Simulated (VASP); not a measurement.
# InSb3 (P4/mmm) in VASP: further runs

Runs on InSb3. Level: PBE+D3(BJ). Tasks: single point.

All numbers are computed with VASP 6.6.1; they aren't measurements. Logs are shortened: lines on timing, memory, paths and dates and some standing lists are left out, and cuts for length are marked.

## 1. The cell of the first run

The structure is tetragonal, space group P4/mmm (No. 123). The conventional cell has a = 4.733 Å, b = 4.733 Å, c = 4.923 Å, α = 90.00°, β = 90.00°, γ = 90.00°. In (site symmetry 4/mmm) has 12 Sb at 3.35 to 3.41 Å within 4.4 Å. Sb (site symmetry mmm) has 8 Sb at 3.35 to 3.41 Å and 4 In at 3.41 Å within 4.4 Å. Sb (site symmetry 4/mmm) has 4 In at 3.35 Å and 8 Sb at 3.41 Å within 4.4 Å.

## 2. Single point, PBE+D3(BJ) (strain +0.000 along x and y, +0.040 along z)

Input file INCAR:

```
ALGO     = Normal         # electronic algorithm
EDIFF    = 1E-6           # SCF threshold, eV
ENCUT    = 520            # plane-wave cutoff, eV
GGA      = PE             # functional
ISIF     = 2              # what is computed and relaxed
ISMEAR   = 0              # smearing method
IVDW     = 12             # dispersion correction
LASPH    = T              # aspherical terms in the spheres
LCHARG   = F              # write CHGCAR
LREAL    = F              # projectors in reciprocal space
LWAVE    = F              # write WAVECAR
NBANDS   = 22             # bands
NELM     = 80             # most SCF steps
PREC     = Accurate       # precision mode
SIGMA    = 0.15           # smearing width, eV
```

Input file KPOINTS:

```
k-points
0
Gamma
  10 10 10
```

Input file POSCAR:

```
InSb3
1.0
    4.7333130259      0.0000000000      0.0000000000
    0.0000000000      4.7333130259      0.0000000000
    0.0000000000      0.0000000000      4.9226455469
In Sb
1 3
Direct
    0.0000000000      0.0000000000      0.0000000000
    0.5000000000      0.0000000000      0.5000000000
    0.0000000000      0.5000000000      0.5000000000
    0.5000000000      0.5000000000      0.0000000000
```

Potentials or basis: VASP PAW PBE potentials, release 64 (In_d, Sb).

Started as:

```
$ cat potpaw_PBE.64/In_d/POTCAR potpaw_PBE.64/Sb/POTCAR > POTCAR
$ mpirun -np 1 vasp_std > vasp.out
```

OUTCAR:

```text
EDIFF = 1E-6
   ENCUT = 520
   GGA = PE
   ISIF = 2
   ISMEAR = 0
   IVDW = 12
   LASPH = T
   LREAL = F
   NELM = 80
   PREC = Accurate
 IVDW          = 12

 ion  position               nearest neighbor table
   1  0.000  0.000  0.000-   4 3.35   4 3.35   4 3.35   4 3.35   3 3.41   3 3.41   3 3.41   3 3.41
                             2 3.41   2 3.41   2 3.41   2 3.41
   2  0.500  0.000  0.500-   3 3.35   3 3.35   3 3.35   3 3.35   4 3.41   1 3.41   4 3.41   4 3.41
                             1 3.41   4 3.41   1 3.41   1 3.41
   3  0.000  0.500  0.500-   2 3.35   2 3.35   2 3.35   2 3.35   4 3.41   1 3.41   1 3.41   1 3.41
                             4 3.41   4 3.41   4 3.41   1 3.41
   4  0.500  0.500  0.000-   1 3.35   1 3.35   1 3.35   1 3.35   3 3.41   2 3.41   2 3.41   2 3.41
                             3 3.41   3 3.41   3 3.41   2 3.41

  LATTYP: Found a simple tetragonal cell.
 ALAT       =     4.7333130259
 C/A-ratio  =     1.0400000000

  Lattice vectors:

 A1 = (   4.7333130259,   0.0000000000,   0.0000000000)
 A2 = (   0.0000000000,   4.7333130259,   0.0000000000)
 A3 = (   0.0000000000,   0.0000000000,   4.9226455469)

Analysis of symmetry for initial positions (statically):
=====================================================================
 Subroutine PRICEL returns:
 Original cell was already a primitive cell.

 Routine SETGRP: Setting up the symmetry group for a
 simple tetragonal supercell.

 Subroutine GETGRP returns: Found 16 space group operations
 (whereof 16 operations were pure point group operations)
 out of a pool of 16 trial point group operations.

The static configuration has the point symmetry D_4h.

Analysis of symmetry for dynamics (positions and initial velocities):
=====================================================================
 Subroutine PRICEL returns:
 Original cell was already a primitive cell.

 Routine SETGRP: Setting up the symmetry group for a
 simple tetragonal supercell.

 Subroutine GETGRP returns: Found 16 space group operations
 (whereof 16 operations were pure point group operations)
 out of a pool of 16 trial point group operations.

The dynamic configuration has the point symmetry D_4h.

 Subroutine INISYM returns: Found 16 space group operations
 (whereof 16 operations are pure point group operations),
 and found     1 'primitive' translations

----------------------------------------------------------------------------------------

                                     Primitive cell

  volume of cell :     110.2882

  direct lattice vectors                    reciprocal lattice vectors
     4.733313026  0.000000000  0.000000000     0.211268512  0.000000000  0.000000000
     0.000000000  4.733313026  0.000000000     0.000000000  0.211268512  0.000000000
     0.000000000  0.000000000  4.922645547     0.000000000  0.000000000  0.203142800

  length of vectors
     4.733313026  4.733313026  4.922645547     0.211268512  0.211268512  0.203142800

  position of ions in fractional coordinates (direct lattice)
     0.000000000  0.000000000  0.000000000
     0.500000000  0.000000000  0.500000000
     0.000000000  0.500000000  0.500000000
     0.500000000  0.500000000  0.000000000

  ion indices of the primitive-cell ions
   primitive index   ion index
                 1           1
                 2           2
                 3           3
                 4           4

----------------------------------------------------------------------------------------

 KPOINTS: k-points

Automatic generation of k-mesh.
 Grid dimensions read from file:
 generate k-points for:   10   10   10

 Generating k-lattice:

  Cartesian coordinates                     Fractional coordinates (reciprocal lattice)
     0.021126851  0.000000000  0.000000000     0.100000000  0.000000000  0.000000000
     0.000000000  0.021126851  0.000000000     0.000000000  0.100000000  0.000000000
     0.000000000  0.000000000  0.020314280     0.000000000  0.000000000  0.100000000

  Length of vectors
     0.021126851  0.021126851  0.020314280

  Shift w.r.t. Gamma in fractional coordinates (k-lattice)
     0.000000000  0.000000000  0.000000000

 Subroutine IBZKPT returns following result:
 ===========================================

 Found    126 irreducible k-points:

 Following reciprocal coordinates:
            Coordinates               Weight
  0.000000  0.000000  0.000000      1.000000
  0.100000  0.000000  0.000000      4.000000
  0.200000  0.000000  0.000000      4.000000
  0.300000  0.000000  0.000000      4.000000
  0.400000  0.000000  0.000000      4.000000
  0.500000  0.000000  0.000000      2.000000
[... 16 lines left out ...]
  0.100000  0.000000  0.100000      8.000000
  0.200000  0.000000  0.100000      8.000000
 [... further k-points ...]
   k-points           NKPTS =    126   k-points in BZ     NKDIM =    126   number of bands    NBANDS=     22
   number of dos      NEDOS =    301   number of ions     NIONS =      4
   total plane-waves  NPLWV =  51840
   dimension x,y,z NGX =    36 NGY =   36 NGZ =   40
   dimension x,y,z NGXF=    72 NGYF=   72 NGZF=   80
   ions per type =               1   3
   NGX,Y,Z   is equivalent  to a cutoff of  12.64, 12.64, 13.51 a.u.
   NGXF,Y,Z  is equivalent  to a cutoff of  25.29, 25.29, 27.02 a.u.
 SYSTEM =  unknown system
   PREC   = accura    normal or accurate (medium, high low for compatibility)
   ISTART =      0    job   : 0-new  1-cont  2-samecut
   ICHARG =      2    charge: 1-file 2-atom 10-const
   ISPIN  =      1    spin polarized calculation?
   LNONCOLLINEAR =      F non collinear calculations
   LSORBIT =      F    spin-orbit coupling
   LASPH  =      T    aspherical Exc in radial PAW
   ENCUT  =  520.0 eV  38.22 Ry    6.18 a.u.   8.80  8.80  9.15*2*pi/ulx,y,z
   NELM   =     80;   NELMIN=  2; NELMDL= -5     # of ELM steps
   EDIFF  = 0.1E-05   stopping-criterion for ELM
   LREAL  =      F    real-space projection
   EDIFFG = 0.1E-04   stopping-criterion for IOM
   NSW    =      0    number of steps for IOM
   IBRION =     -1    ionic relax: 0-MD 1-quasi-New 2-CG
   NFREE  =      0    steps in history (QN), initial steepest desc. (CG)
   ISIF   =      2    stress and relaxation
   ISYM   =      2    0-nonsym 1-usesym 2-fastsym
   POTIM  = 0.5000    time-step for ionic-motion
   TEBEG  =    0.0;   TEEND  =   0.0 temperature during run
   PSTRESS=    0.0 pullay stress
   NELECT =      28.0000    total number of electrons
   NUPDOWN=      -1.0000    fix difference up-down
   EMIN   =  10.00;   EMAX   =-10.00  energy-range for DOS
   EFERMI =   0.00;   METHOD = LEGACY
   ISMEAR =     0;   SIGMA  =   0.15  broadening in eV -4-tet -1-fermi 0-gaus
   EFERMI_NEDOS =   21; number of points for ismear=-14 and -15
   IALGO  =     38    algorithm
   IMIX   =      4    mixing-type and parameters
     AMIX     =   0.40;   BMIX     =  1.00
     AMIX_MAG =   1.60;   BMIX_MAG =  1.00
  volume/ion in A,a.u.               =      27.57       186.07
  Fermi-wavevector in a.u.,A,eV,Ry     =   1.036616  1.958920 14.620445  1.074572
  Thomas-Fermi vector in A             =   2.171015
   LORBIT       =      0    0 simple, 1 ext, 2 COOP (PROOUT), +10 PAW based schemes
   GGA     = PE    functional components
   LHFCALC =     F    Hartree Fock is set to
   AEXX    =    0.0000 exact exchange contribution
   IVDW    =    12    specifies the selected vdW correction
   LEPSILON=     F    determine dielectric tensor
   LRPA    =     F    only Hartree local field effects (RPA)
 non-spin polarized calculation
 Gauss-broadening in eV      SIGMA  =   0.15
  energy-cutoff  :      520.00
  volume of cell :      110.29
 maximum number of plane-waves:      2992
 NGX is ok and might be reduce to    36

 number of electron      28.0000008 magnetization

 Free energy of the ion-electron system (eV)
  ---------------------------------------------------
  ext. energy  EPLUGINS =         0.00000000
  ---------------------------------------------------
  free energy    TOTEN  =       -14.25860257 eV

  energy without entropy =      -14.23875386  energy(sigma->0) =      -14.24867821

 E-fermi :   7.8761     XC(G=0): -10.0912

 val. band max:        7.8750871376   @ k =   0.2000   0.0000   0.0000
 cond. band min:       7.9001287934   @ k =   0.4000   0.1000   0.4000
 fundamental gap:      0.0250416558
 Fermi energy:         7.8761422289

 k-point     1 :       0.0000    0.0000    0.0000
  band No.  band energies     occupation
      1      -6.6144      2.00000
      2      -6.6047      2.00000
      3      -6.5931      2.00000
      4      -6.5931      2.00000
      5      -6.5924      2.00000
      6      -4.3010      2.00000
[... 14 lines left out ...]
     21      12.9816      0.00000
     22      12.9816      0.00000

 k-point     2 :       0.1000    0.0000    0.0000
  band No.  band energies     occupation
      1      -6.6135      2.00000
      2      -6.6033      2.00000
      3      -6.5942      2.00000
      4      -6.5937      2.00000
      5      -6.5930      2.00000
      6      -4.2379      2.00000
[... 14 lines left out ...]
     21      13.0314      0.00000
     22      13.4320      0.00000

 k-point     3 :       0.2000    0.0000    0.0000
  band No.  band energies     occupation
      1      -6.6112      2.00000
      2      -6.5995      2.00000
      3      -6.5973      2.00000
      4      -6.5970      2.00000
      5      -6.5929      2.00000
      6      -4.0502      2.00000
[... 14 lines left out ...]
     21      13.5314      0.00000
     22      13.5434      0.00000
[... 476 lines left out ...]
 k-point    23 :       0.1000    0.0000    0.1000
  band No.  band energies     occupation
      1      -6.6122      2.00000
      2      -6.6029      2.00000
      3      -6.5953      2.00000
      4      -6.5940      2.00000
      5      -6.5936      2.00000
      6      -4.1802      2.00000
[... 14 lines left out ...]
     21      13.4048      0.00000
     22      13.5664      0.00000

 k-point    24 :       0.2000    0.0000    0.1000
  band No.  band energies     occupation
      1      -6.6099      2.00000
      2      -6.5993      2.00000
      3      -6.5983      2.00000
      4      -6.5970      2.00000
      5      -6.5938      2.00000
      6      -3.9924      2.00000
[... 14 lines left out ...]
     21      13.2133      0.00000
     22      13.4272      0.00000

 [... further k-points ...]

------------------------ aborting loop because EDIFF is reached ----------------------------------------

 Edisp (eV)   -1.83803

 E8    (eV) :    -0.8632

  FORCE on cell =-STRESS in cart. coord.  units (eV):
  Direction    XX          YY          ZZ          XY          YZ          ZX
  --------------------------------------------------------------------------------------
  -------------------------------------------------------------------------------------
  Total      -1.44029    -1.44029    -1.54029     0.00000     0.00000     0.00000
  in kB     -20.92340   -20.92340   -22.37604     0.00000     0.00000     0.00000
  external pressure =      -21.41 kB  Pullay stress =        0.00 kB

 VOLUME and BASIS-vectors are now :
 -----------------------------------------------------------------------------
  energy-cutoff  :      520.00
  volume of cell :      110.29
      direct lattice vectors                 reciprocal lattice vectors
     4.733313026  0.000000000  0.000000000     0.211268512  0.000000000  0.000000000
     0.000000000  4.733313026  0.000000000     0.000000000  0.211268512  0.000000000
     0.000000000  0.000000000  4.922645547     0.000000000  0.000000000  0.203142800

 POSITION                                       TOTAL-FORCE (eV/Angst)
 -----------------------------------------------------------------------------------
      0.00000      0.00000      0.00000         0.000000      0.000000      0.000000
      2.36666      0.00000      2.46132         0.000000      0.000000      0.000000
      0.00000      2.36666      2.46132         0.000000      0.000000      0.000000
      2.36666      2.36666      0.00000         0.000000      0.000000      0.000000
 -----------------------------------------------------------------------------------
    total drift:                                0.000000     -0.000000     -0.000000

  FREE ENERGIE OF THE ION-ELECTRON SYSTEM (eV)
  ---------------------------------------------------
  free  energy   TOTEN  =       -16.0966357113 eV

  energy  without entropy=      -16.0767870000  energy(sigma->0) =      -16.08671136
```

Wall time 64 s (1 thread of Intel Xeon 6975P-C (Granite Rapids), shared host); peak memory 0.43 GiB.

What came out:

| Item | Value |
| --- | --- |
| Free energy | -16.0966 eV |
| Pressure | -2.1 GPa |
| Band gap on the k mesh | zero (bands 14 and 15 overlap by 4.42 eV) |
| Dispersion energy per atom | -0.460 eV |

Caveat: the cell differs from its parent crystal (strain +0.000 along x and y, +0.040 along z); spin-orbit coupling is left out, which moves the levels of the heavy elements.

## 3. Single point, PBE+D3(BJ) (strain -0.040 along x and y, +0.000 along z)

Input file INCAR:

```
PREC = Accurate ; ENCUT = 520
EDIFF = 1E-6 ; ISMEAR = 0
SIGMA = 0.15 ; LREAL = False
LASPH = True ; NELM = 100
ALGO = Normal ; ISIF = 2
LWAVE = False ; LCHARG = True
GGA = PE ; IVDW = 12
LELF = True ; LVHAR = True
NBANDS = 22
```

Input file KPOINTS:

```
regular mesh
0
Gamma
  10 10 10
```

Input file POSCAR:

```
InSb3
1.0
    4.5439805049      0.0000000000      0.0000000000
    0.0000000000      4.5439805049      0.0000000000
    0.0000000000      0.0000000000      4.7333130259
In Sb
1 3
Direct
    0.0000000000      0.0000000000      0.0000000000
    0.5000000000      0.0000000000      0.5000000000
    0.0000000000      0.5000000000      0.5000000000
    0.5000000000      0.5000000000      0.0000000000
```

Potentials or basis: VASP PAW PBE potentials, release 64 (In_d, Sb).

Started as:

```
$ cat potpaw_PBE.64/In_d/POTCAR potpaw_PBE.64/Sb/POTCAR > POTCAR
$ mpirun -np 1 vasp_std > vasp.out
```

Wall time 3.7 min (1 thread of Intel Xeon 6975P-C (Granite Rapids), shared host); peak memory 0.39 GiB.

It converged, with:

- Free energy: -15.9913 eV
- Pressure: 5.7 GPa
- Band gap on the k mesh: zero (bands 14 and 15 overlap by 5.15 eV)
- Dispersion energy per atom: -0.519 eV

Stress tensor (GPa, compression positive):
```
5.79 0.00 0.00
0.00 5.79 0.00
0.00 0.00 5.43
```

Levels at points of the mesh, in eV from the Fermi level:
| k point | band 10 | band 11 | band 12 | band 13 | band 14 | band 15 | band 16 | band 17 | band 18 | band 19 |
| --- | --- | --- | --- | --- | --- | --- | --- | --- | --- | --- |
| (0.00, 0.00, 0.00) | -4.80 | -4.80 | -3.57 | 0.45 | 0.45 | 0.51 | 1.84 | 1.99 | 1.99 | 4.81 |
| (0.50, 0.00, 0.00) | -3.49 | -3.12 | -2.66 | -2.31 | -1.39 | -1.14 | 2.28 | 2.52 | 2.88 | 3.11 |
| (0.50, 0.50, 0.00) | -2.89 | -1.98 | -1.98 | -1.74 | -1.41 | -1.41 | -0.65 | 0.68 | 4.25 | 4.53 |
| (0.00, 0.00, 0.50) | -3.34 | -3.34 | -2.44 | -2.44 | -1.15 | -0.97 | 2.27 | 2.69 | 2.76 | 2.76 |
| (0.50, 0.00, 0.50) | -2.36 | -1.54 | -1.50 | -1.50 | -1.23 | -1.17 | -0.03 | 0.98 | 3.56 | 3.89 |
| (0.50, 0.50, 0.50) | -5.77 | -5.69 | -5.69 | -5.08 | 3.74 | 4.01 | 4.01 | 4.51 | 4.62 | 6.75 |

Caveat: the cell differs from its parent crystal (strain -0.040 along x and y, +0.000 along z); the cell stands under pressure; spin-orbit coupling is left out, which moves the levels of the heavy elements.

[end of part 1 of 2]

The gap in the log of VASP goes by the Fermi energy; the results here count the filled bands.